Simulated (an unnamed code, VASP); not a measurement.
## One calculation of In4PN3, two programs

File POSCAR:

```
In4PN3
1.0
   -2.5986554805      2.5986554805      5.0988697585
    2.5986554805     -2.5986554805      5.0988697585
    2.5986554805      2.5986554805     -5.0988697585
N In P
3 4 1
Direct
    0.2500000000      0.7500000000      0.5000000000
    0.5000000000      0.5000000000      0.0000000000
    0.7500000000      0.2500000000      0.5000000000
    0.8596626158      0.4111234247      0.0000000000
    0.1403373842      0.1403373842      0.5514608088
    0.4111234247      0.8596626158      0.0000000000
    0.5888765753      0.5888765753      0.4485391912
    0.0000000000      0.0000000000      0.0000000000
```

Contents of INCAR.step1:

```
  ALGO = Normal
  EDIFF = 1E-4
  ENCUT = 520
  GGA = PE
  ISMEAR = -1
  LASPH = True
  LCHARG = False
  LREAL = False
  LWAVE = True
  NBANDS = 46
  NELM = 100
  PREC = Accurate
  SIGMA = 0.02
```

INCAR.step2

```
  ALGO = Normal
  EDIFF = 1E-7
  ENCUT = 520
  ISIF = 2
  ISMEAR = -1
  ISTART = 1
  LASPH = True
  LCHARG = False
  LMIXTAU = True
  LREAL = False
  LWAVE = False
  METAGGA = R2SCAN
  NBANDS = 46
  NELM = 100
  PREC = Accurate
  SIGMA = 0.02
```

File KPOINTS:

```
k-points
0
Gamma
  6 6 6
```

Input for the unnamed code:

```yaml
crystal:
  lattice:
    - [-2.5986554805, 2.5986554805, 5.0988697585]
    - [2.5986554805, -2.5986554805, 5.0988697585]
    - [2.5986554805, 2.5986554805, -5.0988697585]
  atoms:
    - { symbol: "N", position: [0.25, 0.75, 0.5] }
    - { symbol: In, position: [0.8596626158, 0.4111234247, 0.0] }
    - { symbol: "N", position: [0.5, 0.5, 0.0] }
    - { symbol: In, position: [0.1403373842, 0.1403373842, 0.5514608088] }
    - { symbol: "N", position: [0.75, 0.25, 0.5] }
    - { symbol: In, position: [0.4111234247, 0.8596626158, 0.0] }
    - { symbol: P, position: [0.0, 0.0, 0.0] }
    - { symbol: In, position: [0.5888765753, 0.5888765753, 0.4485391912] }
kpoints:
  mp_grid: { grid: [6, 6, 6] }
hamiltonian:
  xc: r2scan
scf:
  occupations: { method: fermi_dirac, width: 0.02 }
  n_extra_bands: 6
output:
  forces: true
  stress: true
  eigenvalues: true
```

Alike in both runs: task single point; functional r2SCAN; k mesh 6 × 6 × 6; occupations fermi-dirac, width 0.02 eV; no spin polarisation.

```csv
,VASP,unnamed code
version,VASP 6.6.1,unnamed code
potentials or method,"VASP PAW PBE potentials, release 64 (N, In_d, P)","plane waves, PAW"
plane-wave cutoff (eV),520,500
valence electrons in the cell,72,72
```

```csv
,VASP,unnamed code,unnamed code less VASP
pressure (GPa),4.0,3.8,-0.24
rms of the force components (eV/Å),0.010,0.014,+0.0046
```

VASP's potentials were made for PBE, not for r2SCAN. The functional is the same, so the differences come from potentials, cutoffs and numerics.

How long it took:

|  | unnamed code | VASP |
| --- | --- | --- |
| wall time | 16 s | not given |
| run on | 2 threads | 1 core |
| processor | Arm Neoverse V2 | Intel Xeon 6975P-C (Granite Rapids) |
| launch command | `dft run input.yaml --threads 2 --pin off --max-ram 3686MiB --backend cpu --events-out ev --progress --plain --runs-dir out` | `mpirun -np 1 vasp_std > vasp.out` |

Each run was timed once on a host shared with other jobs, which can slow it. A time includes anything else that the run computed. The unnamed code was a development build. These times show the scale of the cost.
